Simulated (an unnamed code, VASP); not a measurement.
# Two plane-wave programs on KTaO3

Contents of POSCAR:

```
KTaO3
1.0
    3.9895772900      0.0000000000      0.0000000000
    0.0000000000      3.9895772900      0.0000000000
    0.0000000000      0.0000000000      3.9895772900
K Ta O
1 1 3
Direct
    0.5000000000      0.5000000000      0.5000000000
    0.0000000000      0.0000000000      0.0000000000
    0.5000000000      0.0000000000      0.0000000000
    0.0000000000      0.5000000000      0.0000000000
    0.0000000000      0.0000000000      0.5000000000
```

The input INCAR.step1:

```
  PREC = Accurate
  ENCUT = 770
  ISMEAR = -1
  SIGMA = 0.02
  LREAL = False
  LASPH = True
  NELM = 120
  NBANDS = 28
  GGA = PE
  ALGO = Normal
  EDIFF = 1E-5
  LWAVE = True
  LCHARG = False
  GGA_COMPAT = False
```

The input INCAR.step2:

```
  PREC = Accurate
  ENCUT = 770
  EDIFF = 1E-6
  ISMEAR = -1
  SIGMA = 0.02
  LREAL = False
  LASPH = True
  NELM = 120
  ALGO = Normal
  ISIF = 2
  LWAVE = False
  LCHARG = False
  METAGGA = R2SCAN
  LMIXTAU = True
  NBANDS = 28
  ISTART = 1
  GGA_COMPAT = False
```

KPOINTS

```
Automatic mesh
0
Gamma
  8 8 8
```

Input for the unnamed code:

```yaml
crystal:
  lattice:
    - [3.98957729, 0.0, 0.0]
    - [0.0, 3.98957729, 0.0]
    - [0.0, 0.0, 3.98957729]
  atoms:
    - { symbol: K, position: [0.5, 0.5, 0.5] }
    - { symbol: Ta, position: [0.0, 0.0, 0.0] }
    - { symbol: O, position: [0.5, 0.0, 0.0] }
    - { symbol: O, position: [0.0, 0.5, 0.0] }
    - { symbol: O, position: [0.0, 0.0, 0.5] }
  symmetry: { tolerance: 0.0003 }
hamiltonian:
  xc: r2scan
  pseudopotentials: { kind: paw, paw: { folder: soft_1 } }
basis:
  ecutwfc: 500
magnetization:
  spin_polarized: false
scf:
  occupations: { method: fermi_dirac, width: 0.02 }
kpoints:
  mp_grid: { grid: [8, 8, 8], shift: [0, 0, 0] }
  band_path:
    path:
      - [0.0, 0.0, 0.0]
      - [0.0, 0.5, 0.0]
      - [0.5, 0.5, 0.0]
      - [0.0, 0.0, 0.0]
      - [0.5, 0.5, 0.5]
      - [0.0, 0.5, 0.0]
      - [0.5, 0.5, 0.5]
      - [0.5, 0.5, 0.0]
    npoints: 15
output:
  forces: true
  stress: true
  eigenvalues: true
  bader: true
  populations: true
  elf: true
  write_potential: true
  write_density: true
  volumetric_format: npy
  dos:
    e_range: [-12, 8]
    de: 0.05
    projected: { site_lists: { K: [K], O: [O], Ta: [Ta] } }
```

Alike in both runs: task single point; functional r2SCAN; k mesh 8 × 8 × 8; occupations fermi-dirac, width 0.02 eV; no spin polarisation.

```csv
,VASP,unnamed code
version,VASP 6.6.1,unnamed code
potentials or method,"VASP PAW PBE potentials, release 64 (K_sv, Ta_sv_GW, O)",PAW plane waves
plane-wave cutoff (eV),770,500
valence electrons in the cell,40,40
```

```tsv
	VASP	unnamed code	unnamed code less VASP
gap on the k mesh at the Fermi level (eV)	2.62	2.64	+0.025
pressure (GPa)	0.3	0.0	-0.29
```

VASP's potentials were made for PBE, not for r2SCAN.

Neither program's run includes spin-orbit coupling.

Run times:

- unnamed code: 32 s of wall time on 2 threads of an Arm Neoverse V1, started by `dft run input.yaml --threads 2 --pin off --max-ram 5632MiB --backend cpu --events-out ev --progress --plain --runs-dir out`.

Each time is that of a single run on a host shared with other jobs, which can slow it. A run may also have computed things that aren't shown. The unnamed code was a development build.
